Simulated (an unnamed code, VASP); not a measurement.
PN: VASP beside the unnamed code

File INCAR:

```
  PREC = Accurate
  ENCUT = 600
  EDIFF = 1E-6
  ISMEAR = -1
  SIGMA = 0.15
  LREAL = False
  LASPH = True
  NELM = 100
  ALGO = Normal
  ISIF = 3
  LWAVE = False
  LCHARG = False
  GGA = PE
  IVDW = 12
  IBRION = 2
  NSW = 80
  EDIFFG = -0.001
```

KPOINTS

```
Automatic mesh
0
Gamma
  18 14 12
```

File POSCAR:

```
PN
1.0
    2.2907841330      0.0000000000      0.0000000000
    0.0000000000      2.9231715718      0.0000000000
    0.0000000000      0.0000000000      3.3667033579
P N
1 1
Direct
    0.0000000000      0.0000000000      0.5000000000
    0.0000000000      0.0000000000      0.0000000000
```

Input for the unnamed code:

```yaml
crystal:
  lattice:
    - [2.2907839341, 0.0, 0.0]
    - [0.0, 2.9231714234, 0.0]
    - [0.0, 0.0, 3.3667033659]
  atoms:
    - { symbol: P, position: [0.0, 0.0, 0.5] }
    - { symbol: "N", position: [0.0, 0.0, 0.0] }
basis:
  ecutwfc: 420
kpoints:
  mp_grid: { grid: [18, 14, 12] }
hamiltonian:
  xc: pbe
  dispersion: d3bj
scf:
  occupations: { method: fermi_dirac, width: 0.15 }
output:
  forces: true
  stress: true
  eigenvalues: true
relax:
  adjacent_minimum: "off"
  f_tol: 0.001
  max_steps: 60
  cell: { stress_tol: 0.01 }
```

Alike in both runs: task relaxation of cell and atoms; functional PBE; dispersion D3(BJ); k mesh 18 × 14 × 12; occupations fermi-dirac, width 0.15 eV; no spin polarisation.

|  | VASP | unnamed code |
| --- | --- | --- |
| version | VASP 6.6.1 | unnamed code |
| potentials or method | VASP PAW PBE potentials, release 64 (P, N) | scalar-relativistic, plane waves, PAW |
| plane-wave cutoff (eV) | 600 | 420 |
| valence electrons in the cell | 10 | 10 |

VASP gave:

* gap on the k mesh at the Fermi level, each at its own relaxed structure (eV): none
* relaxed volume (Å³/atom): 11.33
* relaxed length of the cell vector where the two differ most in proportion (Å): 2.330

Problem. Estimate the unnamed code's values.

Solution. gap on the k mesh at the Fermi level, each at its own relaxed structure (eV): none; relaxed volume (Å³/atom): 11.43; relaxed length of the cell vector where the two differ most in proportion (Å): 2.348.

A gap of «none» marks a metal or a gap that the smearing closes.
